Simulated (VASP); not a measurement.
A run of VASP 6.6.1 is set up as follows.

File INCAR:

```
SYSTEM = In
ALGO     = Fast           ! electronic algorithm
EDIFF    = 1E-7           ! SCF threshold, eV
ENCUT    = 520            ! plane-wave cutoff, eV
GGA      = PE             ! functional
ISIF     = 2              ! what is computed and relaxed
ISMEAR   = 0              ! smearing method
LASPH    = .True.         ! aspherical terms in the spheres
LCHARG   = .False.        ! write CHGCAR
LREAL    = .False.        ! projectors in reciprocal space
LWAVE    = .False.        ! write WAVECAR
NBANDS   = 12             ! bands
NELM     = 80             ! most SCF steps
PREC     = Accurate       ! precision mode
SIGMA    = 0.15           ! smearing width, eV
```

File KPOINTS:

```
k-points
0
Gamma
  20 20 20
  0 0 0
```

The input POSCAR:

```
In
1.0
   -1.7646147630      1.7646147630      2.2073566070
    1.7646147630     -1.7646147630      2.2073566070
    1.7646147630      1.7646147630     -2.2073566070
In
1
Direct
    0.0000000000      0.0000000000      0.0000000000
```

Potentials or basis: VASP PAW PBE potentials, release 64 (In_d).

Launch:

```bash
$ cat potpaw_PBE.64/In_d/POTCAR > POTCAR
$ mpirun -np 1 vasp_std > vasp.out
```

Q: Predict the band gap on the k mesh.

A: Zero (an odd number of electrons rules out a gap without spin polarisation).

Q: Estimate the pressure.

A: 0.0 GPa.

Stress tensor (GPa, compression positive):
```
-0.25  0.00  0.00
 0.00 -0.25  0.00
 0.00  0.00  0.45
```

Caveat: spin-orbit coupling is left out, which moves the levels of the heavy elements.

Timing: the PBE single point behind this took 3.1 min of wall time on one MPI rank of Intel Xeon Platinum 8488C (Sapphire Rapids). The host was shared, so the time is rough.
